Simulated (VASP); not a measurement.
# TaN (Cmc2_1) in VASP: notebook

The runs below take TaN through single point, with PBE.

Program: VASP 6.6.1. These are calculated values, not measurements. Logs are shortened: lines on timing, memory, paths and dates and some standing lists are left out, and cuts for length are marked.

### 1 The cell of the first run

It takes space group Cmc2_1 (No. 36, orthorhombic). The conventional cell has a = 3.388 Å, b = 5.050 Å, c = 6.103 Å, α = 90.00°, β = 90.00°, γ = 90.00°. Ta (site symmetry m) has 4 N at 1.98 to 2.18 Å within 2.6 Å. N (site symmetry m) has 4 Ta at 1.98 to 2.18 Å within 2.6 Å.

### 2 Single point, PBE

The input, INCAR:

```
  PREC = Accurate
  ENCUT = 520
  EDIFF = 1E-7
  ISMEAR = 0
  SIGMA = 0.15
  LREAL = F
  LASPH = T
  NELM = 60
  ALGO = Fast
  ISIF = 2
  LWAVE = F
  LCHARG = F
  GGA = PE
  NBANDS = 24
```

The input, KPOINTS:

```
Automatic mesh
0
Gamma
  15 15 8
```

The input, POSCAR:

```
TaN
1.0
    3.3883429797      0.0000000000      0.0000000000
   -1.6941714899      2.5249411766      0.0000000000
    0.0000000000      0.0000000000      6.1026334485
Ta N
2 2
Direct
    0.3333333333      0.6666666667      0.0304880884
    0.6666666667      0.3333333333      0.5304880884
    0.3333333333      0.6666666667      0.3545119116
    0.6666666667      0.3333333333      0.8545119116
```

Potentials or basis: VASP PAW PBE potentials, release 64 (Ta_pv, N).

On the command line:

```console
cat potpaw_PBE.64/Ta_pv/POTCAR potpaw_PBE.64/N/POTCAR > POTCAR
mpirun -np 1 vasp_std > vasp.out
```

OUTCAR:

```text
PREC = Accurate
   ENCUT = 520
   EDIFF = 1E-7
   ISMEAR = 0
   LREAL = F
   LASPH = T
   NELM = 60
   ISIF = 2
   GGA = PE

 ion  position               nearest neighbor table
   1  0.333  0.667  0.030-   3 1.98   4 2.00   4 2.18   4 2.18   2 3.48   2 3.48   2 3.59   2 3.59
                             2 3.59   2 3.59
   2  0.667  0.333  0.530-   4 1.98   3 2.00   3 2.18   3 2.18   1 3.48   1 3.48   1 3.59   1 3.59
                             1 3.59   1 3.59
   3  0.333  0.667  0.355-   1 1.98   2 2.00   2 2.18   2 2.18
   4  0.667  0.333  0.855-   2 1.98   1 2.00   1 2.18   1 2.18

  Warning from LATTYP: Monoclinic adjustment (A1->A3, A2->A1, A3->A2)!
  LATTYP: Found a base centered orthorhombic cell.
 ALAT       =     3.3883429797
 B/A-ratio  =     1.4903692995
 C/A-ratio  =     1.8010672134

  Lattice vectors:

 A1 = (   1.6941714899,  -2.5249411766,   0.0000000000)
 A2 = (   1.6941714898,   2.5249411766,   0.0000000000)
 A3 = (   0.0000000000,   0.0000000000,   6.1026334485)

Analysis of symmetry for initial positions (statically):
=====================================================================
 Subroutine PRICEL returns:
 Original cell was already a primitive cell.

 Routine SETGRP: Setting up the symmetry group for a
 base centered orthorhombic supercell.

 Subroutine GETGRP returns: Found  4 space group operations
 (whereof  2 operations were pure point group operations)
 out of a pool of  8 trial point group operations.

The static configuration has the point symmetry C_1h.
 The point group associated with its full space group is C_2v.

Analysis of symmetry for dynamics (positions and initial velocities):
=====================================================================
 Subroutine PRICEL returns:
 Original cell was already a primitive cell.

 Routine SETGRP: Setting up the symmetry group for a
 base centered orthorhombic supercell.

 Subroutine GETGRP returns: Found  4 space group operations
 (whereof  2 operations were pure point group operations)
 out of a pool of  8 trial point group operations.

The dynamic configuration has the point symmetry C_1h.
 The point group associated with its full space group is C_2v.

 Subroutine INISYM returns: Found  4 space group operations
 (whereof  2 operations are pure point group operations),
 and found     1 'primitive' translations

----------------------------------------------------------------------------------------
[... 97 lines left out ...]
   EDIFF  = 0.1E-06   stopping-criterion for ELM
   LREAL  =      F    real-space projection
   EDIFFG = 0.1E-05   stopping-criterion for IOM
   NSW    =      0    number of steps for IOM
   IBRION =     -1    ionic relax: 0-MD 1-quasi-New 2-CG
   NFREE  =      0    steps in history (QN), initial steepest desc. (CG)
   ISIF   =      2    stress and relaxation
   ISYM   =      2    0-nonsym 1-usesym 2-fastsym
   POTIM  = 0.5000    time-step for ionic-motion
   TEBEG  =    0.0;   TEEND  =   0.0 temperature during run
   PSTRESS=    0.0 pullay stress
   NELECT =      32.0000    total number of electrons
   NUPDOWN=      -1.0000    fix difference up-down
   EMIN   =  10.00;   EMAX   =-10.00  energy-range for DOS
   EFERMI =   0.00;   METHOD = LEGACY
   ISMEAR =     0;   SIGMA  =   0.15  broadening in eV -4-tet -1-fermi 0-gaus
   EFERMI_NEDOS =   21; number of points for ismear=-14 and -15
   IALGO  =     68    algorithm
   IMIX   =      4    mixing-type and parameters
     AMIX     =   0.40;   BMIX     =  1.00
     AMIX_MAG =   1.60;   BMIX_MAG =  1.00
  volume/ion in A,a.u.               =      13.05        88.08
  Fermi-wavevector in a.u.,A,eV,Ry     =   1.390613  2.627877 26.310996  1.933804
  Thomas-Fermi vector in A             =   2.514531
   LORBIT       =      0    0 simple, 1 ext, 2 COOP (PROOUT), +10 PAW based schemes
   GGA     = PE    functional components
   LHFCALC =     F    Hartree Fock is set to
   AEXX    =    0.0000 exact exchange contribution
   IVDW    =     0    specifies the selected vdW correction
   LEPSILON=     F    determine dielectric tensor
   LRPA    =     F    only Hartree local field effects (RPA)
 non-spin polarized calculation
 RMM-DIIS sequential band-by-band and
 Gauss-broadening in eV      SIGMA  =   0.15
  energy-cutoff  :      520.00
  volume of cell :       52.21
 maximum number of plane-waves:      1433
 NGX is ok and might be reduce to    28

 number of electron      32.0000003 magnetization

 Free energy of the ion-electron system (eV)
  ---------------------------------------------------
  ext. energy  EPLUGINS =         0.00000000
  ---------------------------------------------------
  free energy    TOTEN  =       -42.91228878 eV

  energy without entropy =      -42.90145584  energy(sigma->0) =      -42.90687231

 E-fermi :   6.3854     XC(G=0): -12.1222

 val. band max:        6.3838463096   @ k =   0.2667   0.3333   0.0000
 cond. band min:       6.3886401546   @ k =   0.4000   0.2667   0.0000
 fundamental gap:      0.0047938450
 Fermi energy:         6.3853650094

 k-point     1 :       0.0000    0.0000    0.0000
  band No.  band energies     occupation
      1     -29.0915      2.00000
      2     -28.7563      2.00000
      3     -28.5430      2.00000
      4     -28.5180      2.00000
      5     -28.4506      2.00000
      6     -28.4214      2.00000
[... 637 lines left out ...]
     23      12.2987      0.00000
     24      12.9220      0.00000

 [... further k-points ...]

------------------------ aborting loop because EDIFF is reached ----------------------------------------

  FORCE on cell =-STRESS in cart. coord.  units (eV):
  Direction    XX          YY          ZZ          XY          YZ          ZX
  --------------------------------------------------------------------------------------
  -------------------------------------------------------------------------------------
  Total       -4.2966163      7.8666172      0.8933485     -0.0000000      0.0000000      0.0000000
  in kB     -131.8503368    241.4030138     27.4141991     -0.0000000      0.0000000      0.0000000
  external PRESSURE =      45.6556254 kB  Pullay stress =       0.0000000 kB

 VOLUME and BASIS-vectors are now :
 -----------------------------------------------------------------------------
  energy-cutoff  :      520.00
  volume of cell :       52.21
      direct lattice vectors                 reciprocal lattice vectors
     3.388342980  0.000000000  0.000000000     0.295129509  0.198024415  0.000000000
    -1.694171490  2.524941177  0.000000000     0.000000000  0.396048830  0.000000000
     0.000000000  0.000000000  6.102633448     0.000000000  0.000000000  0.163863684

 POSITION                                       TOTAL-FORCE (eV/Angst)
 -----------------------------------------------------------------------------------
     -0.00000      1.68329      0.18606         0.000000     -1.392023      0.187945
      1.69417      0.84165      3.23737        -0.000000      1.392023      0.187945
     -0.00000      1.68329      2.16346         0.000000     -1.272260     -0.187945
      1.69417      0.84165      5.21477        -0.000000      1.272260     -0.187945
 -----------------------------------------------------------------------------------
    total drift:                               -0.000000      0.000000     -0.000104

  FREE ENERGIE OF THE ION-ELECTRON SYSTEM (eV)
  ---------------------------------------------------
  free  energy   TOTEN  =       -42.9122887762 eV

  energy  without entropy=      -42.9014558443  energy(sigma->0) =      -42.90687231
```

It took 11 min on 1 thread of Oxide Virtual Turin-like, shared host; peak memory 0.41 GiB.

Results:

```
Free energy            : -42.9123 eV
Pressure               : 4.6 GPa
Largest force          : 1.405 eV/Å
Band gap on the k mesh : zero (bands 16 and 17 overlap by 0.74 eV)
```

Forces in eV/Å, atoms in the order of the input:
```
Ta   0.000 -1.392  0.188
Ta   0.000  1.392  0.188
N    0.000 -1.272 -0.188
N    0.000  1.272 -0.188
```

Caveat: the cell differs from its parent crystal (strain +e along x and -e along y +0.0750, strain +e along z and -e/2 along x and y +0.0000); the stress differs along the axes, from -13 to 24 GPa; spin-orbit coupling is left out, which moves the levels of the heavy elements; forces of over 1 eV/Å act on the atoms, so gaps and moduli don't describe the material at rest.

### 3 Single point, PBE

The input, INCAR:

```
SYSTEM = TaN
ALGO = Fast
EDIFF = 1E-6
ENCUT = 520
GGA = PE
ISIF = 2
ISMEAR = 0
LASPH = .True.
LCHARG = .False.
LREAL = .False.
LWAVE = .False.
NBANDS = 24
NELM = 60
PREC = Accurate
SIGMA = 0.15
```

The input, KPOINTS:

```
k-points
0
Gamma
  15 15 8
  0 0 0
```

The input, POSCAR:

```
TaN
1.0
    2.7973529251      0.0000000000      0.0000000000
   -1.3986764626      2.8320286170      0.0000000000
    0.0000000000      0.0000000000      6.5603309571
Ta N
2 2
Direct
    0.3333333333      0.6666666667      0.0304880884
    0.6666666667      0.3333333333      0.5304880884
    0.3333333333      0.6666666667      0.3545119116
    0.6666666667      0.3333333333      0.8545119116
```

Potentials or basis: VASP PAW PBE potentials, release 64 (Ta_pv, N).

On the command line:

```console
cat potpaw_PBE.64/Ta_pv/POTCAR potpaw_PBE.64/N/POTCAR > POTCAR
mpirun -np 1 vasp_std > vasp.out
```

It took 6.6 min on 1 thread of Oxide Virtual Turin-like, shared host; peak memory 0.4 GiB.

The run converged. Its results:

- Free energy: -42.2861 eV
- Pressure: 2.8 GPa
- Largest force: 1.771 eV/Å
- Band gap on the k mesh: zero (bands 16 and 17 overlap by 0.31 eV)

Forces on the atoms (eV/Å):
```
Ta   0.000  0.842  1.540
Ta   0.000 -0.842  1.540
N    0.000  0.874 -1.540
N    0.000 -0.874 -1.540
```

Stress tensor (GPa, compression positive):
```
 39.96   0.00   0.00
  0.00  -5.64   0.00
  0.00   0.00 -25.82
```

Levels at points of the mesh, in eV from the Fermi level:
```csv
k point,band 13,band 14,band 15,band 16,band 17,band 18,band 19,band 20
"(0.00, 0.00, 0.00)",-3.53,-2.84,-1.03,-0.57,0.22,1.71,2.08,2.79
"(0.00, 0.00, 0.50)",-3.21,-3.21,-0.34,-0.34,0.86,0.86,2.53,2.53
```

Caveat: the cell differs from its parent crystal (strain +e along x and -e along y -0.0750, strain +e along z and -e/2 along x and y +0.0750); the stress differs along the axes, from -26 to 40 GPa; spin-orbit coupling is left out, which moves the levels of the heavy elements; forces of over 1 eV/Å act on the atoms, so gaps and moduli don't describe the material at rest.
